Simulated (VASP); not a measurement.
# ZnIr2O4 (Fd-3m) in VASP: single point with PBE+D3(BJ)

Aim: the single point of ZnIr2O4 with PBE+D3(BJ).

Program: VASP 6.6.1. These are calculated values, not measurements. Logs are shortened: lines on timing, memory, paths and dates and some standing lists are left out, and cuts for length are marked.

### Step 1. The cell of the first run

It takes space group Fd-3m (No. 227, cubic). The conventional cell has a = 8.669 Å, b = 8.669 Å, c = 8.669 Å, α = 90.00°, β = 90.00°, γ = 90.00°. Zn (site symmetry -43m) has 4 O at 2.04 Å within 2.7 Å. Within 2.8 Å of Ir (site symmetry -3m) lie 6 O at 2.08 Å. O (site symmetry 3m) has 1 Zn at 2.04 Å and 3 Ir at 2.08 Å and 3 O at 2.80 Å within 2.8 Å.

### Step 2. Single point, PBE+D3(BJ)

The input, INCAR:

```
SYSTEM = ZnIr2O4
PREC = Accurate ; ENCUT = 520
EDIFF = 1E-7 ; ISMEAR = 0
SIGMA = 0.02 ; LREAL = .FALSE.
LASPH = .TRUE. ; NELM = 100
ALGO = Normal ; ISIF = 2
LWAVE = .FALSE. ; LCHARG = .TRUE.
GGA = PE ; IVDW = 12
LELF = .TRUE. ; LVHAR = .TRUE.
NBANDS = 67
```

The input, KPOINTS:

```
Automatic mesh
0
G
  8 8 8
  0 0 0
```

The input, POSCAR:

```
ZnIr2O4
1.0
    0.0000000000      4.3345378738      4.3345378738
    4.3345378738      0.0000000000      4.3345378738
    4.3345378738      4.3345378738      0.0000000000
Zn Ir O
2 4 8
Direct
    0.7500000000      0.7500000000      0.7500000000
    0.5000000000      0.5000000000      0.5000000000
    0.1250000000      0.1250000000      0.6250000000
    0.1250000000      0.6250000000      0.1250000000
    0.6250000000      0.1250000000      0.1250000000
    0.1250000000      0.1250000000      0.1250000000
    0.3641107380      0.3641107380      0.9076677860
    0.3641107380      0.9076677860      0.3641107380
    0.9076677860      0.3641107380      0.3641107380
    0.3641107380      0.3641107380      0.3641107380
    0.8858892620      0.8858892620      0.3423322140
    0.8858892620      0.3423322140      0.8858892620
    0.3423322140      0.8858892620      0.8858892620
    0.8858892620      0.8858892620      0.8858892620
```

Potentials or basis: VASP PAW PBE potentials, release 64 (Zn, Ir, O).

The run is started by

```
$ cat potpaw_PBE.64/Zn/POTCAR potpaw_PBE.64/Ir/POTCAR potpaw_PBE.64/O/POTCAR > POTCAR
$ mpirun -np 1 vasp_std > vasp.out
```

OUTCAR:

```text
SYSTEM = ZnIr2O4
   PREC = Accurate
   ENCUT = 520
   EDIFF = 1E-7
   ISMEAR = 0
   LREAL = .FALSE.
   LASPH = .TRUE.
   NELM = 100
   ISIF = 2
   GGA = PE
   IVDW = 12
 IVDW          = 12

 ion  position               nearest neighbor table
   1  0.750  0.750  0.750-  11 2.04  12 2.04  13 2.04  14 2.04
   2  0.500  0.500  0.500-   7 2.04   8 2.04   9 2.04  10 2.04
   3  0.125  0.125  0.625-   8 2.08   9 2.08  10 2.08  12 2.08  13 2.08  14 2.08   6 3.06   4 3.06
                             5 3.06   6 3.06   4 3.06   5 3.06
   4  0.125  0.625  0.125-   7 2.08   9 2.08  10 2.08  11 2.08  13 2.08  14 2.08   6 3.06   3 3.06
                             3 3.06   5 3.06   6 3.06   5 3.06
   5  0.625  0.125  0.125-   7 2.08   8 2.08  10 2.08  11 2.08  12 2.08  14 2.08   6 3.06   3 3.06
                             4 3.06   3 3.06   4 3.06   6 3.06
   6  0.125  0.125  0.125-   7 2.08   8 2.08   9 2.08  11 2.08  12 2.08  13 2.08   3 3.06   4 3.06
                             5 3.06   3 3.06   4 3.06   5 3.06
   7  0.364  0.364  0.908-   2 2.04   4 2.08   5 2.08   6 2.08
   8  0.364  0.908  0.364-   2 2.04   3 2.08   5 2.08   6 2.08
   9  0.908  0.364  0.364-   2 2.04   3 2.08   4 2.08   6 2.08
  10  0.364  0.364  0.364-   2 2.04   3 2.08   4 2.08   5 2.08
  11  0.886  0.886  0.342-   1 2.04   4 2.08   5 2.08   6 2.08
  12  0.886  0.342  0.886-   1 2.04   3 2.08   5 2.08   6 2.08
  13  0.342  0.886  0.886-   1 2.04   3 2.08   4 2.08   6 2.08
  14  0.886  0.886  0.886-   1 2.04   3 2.08   4 2.08   5 2.08

  LATTYP: Found a face centered cubic cell.
 ALAT       =     8.6690757476

  Lattice vectors:

 A1 = (   0.0000000000,   4.3345378738,   4.3345378738)
 A2 = (   4.3345378738,   0.0000000000,   4.3345378738)
 A3 = (   4.3345378738,   4.3345378738,   0.0000000000)

Analysis of symmetry for initial positions (statically):
=====================================================================
 Subroutine PRICEL returns:
 Original cell was already a primitive cell.

 Routine SETGRP: Setting up the symmetry group for a
 face centered cubic supercell.

 Subroutine GETGRP returns: Found 48 space group operations
 (whereof 24 operations were pure point group operations)
 out of a pool of 48 trial point group operations.

The static configuration has the point symmetry T_d .
 The point group associated with its full space group is O_h .

Analysis of symmetry for dynamics (positions and initial velocities):
=====================================================================
 Subroutine PRICEL returns:
 Original cell was already a primitive cell.

 Routine SETGRP: Setting up the symmetry group for a
 face centered cubic supercell.

[... 149 lines left out ...]
     AMIX_MAG =   1.60;   BMIX_MAG =  1.00
  volume/ion in A,a.u.               =      11.63        78.51
  Fermi-wavevector in a.u.,A,eV,Ry     =   1.427567  2.697711 27.727974  2.037949
  Thomas-Fermi vector in A             =   2.547723
   LORBIT       =      0    0 simple, 1 ext, 2 COOP (PROOUT), +10 PAW based schemes
   GGA     = PE    functional components
   LHFCALC =     F    Hartree Fock is set to
   AEXX    =    0.0000 exact exchange contribution
   IVDW    =    12    specifies the selected vdW correction
   LEPSILON=     F    determine dielectric tensor
   LRPA    =     F    only Hartree local field effects (RPA)
 non-spin polarized calculation
 Gauss-broadening in eV      SIGMA  =   0.02
  energy-cutoff  :      520.00
  volume of cell :      162.88
 maximum number of plane-waves:      4413
 NGX is ok and might be reduce to    48

 number of electron     107.9999999 magnetization

 Free energy of the ion-electron system (eV)
  ---------------------------------------------------
  ext. energy  EPLUGINS =         0.00000000
  ---------------------------------------------------
  free energy    TOTEN  =       -86.29967001 eV

  energy without entropy =      -86.29967001  energy(sigma->0) =      -86.29967001

 E-fermi :   5.4836     XC(G=0): -11.6156

 val. band max:        5.3758704090   @ k =   0.5000   0.5000   0.0000
 cond. band min:       5.9586465841   @ k =   0.0000   0.0000   0.0000
 fundamental gap:      0.5827761752
 Fermi energy:         5.4835832768

 k-point     1 :       0.0000    0.0000    0.0000
  band No.  band energies     occupation
      1     -15.4024      2.00000
      2     -14.4380      2.00000
      3     -14.4380      2.00000
      4     -14.4380      2.00000
      5     -14.0908      2.00000
      6     -13.9279      2.00000
[... 1645 lines left out ...]
     65      10.7996      0.00000
     66      11.5144      0.00000

 [... further k-points ...]

 [bands above 66 left out]

------------------------ aborting loop because EDIFF is reached ----------------------------------------

 Edisp (eV)   -3.61978

 E8    (eV) :    -1.4291

  FORCE on cell =-STRESS in cart. coord.  units (eV):
  Direction    XX          YY          ZZ          XY          YZ          ZX
  --------------------------------------------------------------------------------------
  -------------------------------------------------------------------------------------
  Total       1.58662     1.58662     1.58662     0.00000    -0.00000     0.00000
  in kB      15.60724    15.60724    15.60724     0.00000    -0.00000     0.00000
  external pressure =       15.61 kB  Pullay stress =        0.00 kB

 VOLUME and BASIS-vectors are now :
 -----------------------------------------------------------------------------
  energy-cutoff  :      520.00
  volume of cell :      162.88
      direct lattice vectors                 reciprocal lattice vectors
     0.000000000  4.334537874  4.334537874    -0.115352551  0.115352551  0.115352551
     4.334537874  0.000000000  4.334537874     0.115352551 -0.115352551  0.115352551
     4.334537874  4.334537874  0.000000000     0.115352551  0.115352551 -0.115352551

 POSITION                                       TOTAL-FORCE (eV/Angst)
 -----------------------------------------------------------------------------------
      6.50181      6.50181      6.50181        -0.000000     -0.000000     -0.000000
      4.33454      4.33454      4.33454        -0.000000     -0.000000     -0.000000
      3.25090      3.25090      1.08363        -0.000000     -0.000000     -0.000000
      3.25090      1.08363      3.25090        -0.000000     -0.000000     -0.000000
      1.08363      3.25090      3.25090        -0.000000     -0.000000     -0.000000
      1.08363      1.08363      1.08363        -0.000000     -0.000000     -0.000000
      5.51257      5.51257      3.15650        -0.051366     -0.051366      0.051366
      5.51257      3.15650      5.51257        -0.051366      0.051366     -0.051366
      3.15650      5.51257      5.51257         0.051366     -0.051366     -0.051366
      3.15650      3.15650      3.15650         0.051366      0.051366      0.051366
      5.32377      5.32377      7.67984         0.051366      0.051366     -0.051366
      5.32377      7.67984      5.32377         0.051366     -0.051366      0.051366
      7.67984      5.32377      5.32377        -0.051366      0.051366      0.051366
      7.67984      7.67984      7.67984        -0.051366     -0.051366     -0.051366
 -----------------------------------------------------------------------------------
    total drift:                               -0.000000     -0.000000      0.000000

  FREE ENERGIE OF THE ION-ELECTRON SYSTEM (eV)
  ---------------------------------------------------
  free  energy   TOTEN  =       -89.9194454950 eV

  energy  without entropy=      -89.9194454950  energy(sigma->0) =      -89.91944549
```

OSZICAR:

```text
N       E                     dE             d eps       ncg     rms          rms(c)
DAV:   1     0.147959703980E+04    0.14796E+04   -0.49701E+04  3886   0.189E+03
DAV:   2     0.163115677782E+03   -0.13165E+04   -0.12612E+04  3897   0.550E+02
DAV:   3    -0.780941275708E+02   -0.24121E+03   -0.22660E+03  4590   0.231E+02
DAV:   4    -0.969627965999E+02   -0.18869E+02   -0.18485E+02  4645   0.686E+01
DAV:   5    -0.975305180815E+02   -0.56772E+00   -0.56555E+00  4996   0.111E+01    0.544E+01
DAV:   6    -0.874137811490E+02    0.10117E+02   -0.59120E+01  5809   0.593E+01    0.293E+01
DAV:   7    -0.863360949167E+02    0.10777E+01   -0.10908E+01  5908   0.257E+01    0.197E+01
DAV:   8    -0.863741988545E+02   -0.38104E-01   -0.17327E+00  4900   0.128E+01    0.221E+00
DAV:   9    -0.862921064595E+02    0.82092E-01   -0.28775E-01  5630   0.119E+01    0.532E-01
DAV:  10    -0.862987975777E+02   -0.66911E-02   -0.98836E-02  4604   0.136E+00    0.314E-01
DAV:  11    -0.862995371727E+02   -0.73959E-03   -0.77273E-03  6072   0.193E+00    0.199E-01
DAV:  12    -0.862996103830E+02   -0.73210E-04   -0.21140E-03  5347   0.874E-01    0.568E-02
DAV:  13    -0.862996609228E+02   -0.50540E-04   -0.68532E-04  4713   0.126E-01    0.242E-02
DAV:  14    -0.862996716600E+02   -0.10737E-04   -0.37816E-05  5104   0.975E-02    0.161E-02
DAV:  15    -0.862996700119E+02    0.16481E-05   -0.10282E-05  5208   0.319E-02    0.373E-03
DAV:  16    -0.862996701006E+02   -0.88728E-07   -0.18816E-06  5748   0.115E-02    0.369E-03
DAV:  17    -0.862996700098E+02    0.90868E-07   -0.10949E-07  2752   0.774E-03
   1 F= -.89919445E+02 E0= -.89919445E+02  d E =-.337293E-16
```

It took 9 min on 1 thread of Intel Xeon Platinum 8259CL at 2.50GHz (Skylake/Cascade Lake), shared host; peak memory 0.49 GiB.

Results:

```
Free energy                : -89.9194 eV
Pressure                   : 1.6 GPa
Largest force              : 0.089 eV/Å
Band gap on the k mesh     : 0.58 eV (least direct gap 0.66 eV)
Dispersion energy per atom : -0.259 eV
```

Forces on the atoms (eV/Å):
```
Zn   0.000  0.000  0.000
Zn   0.000  0.000  0.000
Ir   0.000  0.000  0.000
Ir   0.000  0.000  0.000
Ir   0.000  0.000  0.000
Ir   0.000  0.000  0.000
O   -0.051 -0.051  0.051
O   -0.051  0.051 -0.051
O    0.051 -0.051 -0.051
O    0.051  0.051  0.051
O    0.051  0.051 -0.051
O    0.051 -0.051  0.051
O   -0.051  0.051  0.051
O   -0.051 -0.051 -0.051
```

Levels at points of the mesh, in eV from the valence-band top:
| k point | band 50 | band 51 | band 52 | band 53 | band 54 | band 55 | band 56 | band 57 | band 58 | band 59 |
| --- | --- | --- | --- | --- | --- | --- | --- | --- | --- | --- |
| (0.00, 0.00, 0.00) | -0.14 | -0.14 | -0.08 | -0.08 | -0.08 | 0.58 | 2.68 | 2.68 | 2.68 | 2.92 |
| (0.50, 0.00, 0.00) | -0.59 | -0.41 | -0.14 | -0.11 | -0.11 | 2.03 | 2.42 | 2.42 | 2.46 | 2.46 |
| (0.50, 0.50, 0.00) | -0.39 | -0.15 | -0.15 | 0.00 | 0.00 | 0.85 | 0.85 | 2.05 | 2.05 | 2.83 |

Caveat: spin-orbit coupling is left out, which moves the levels of the heavy elements.
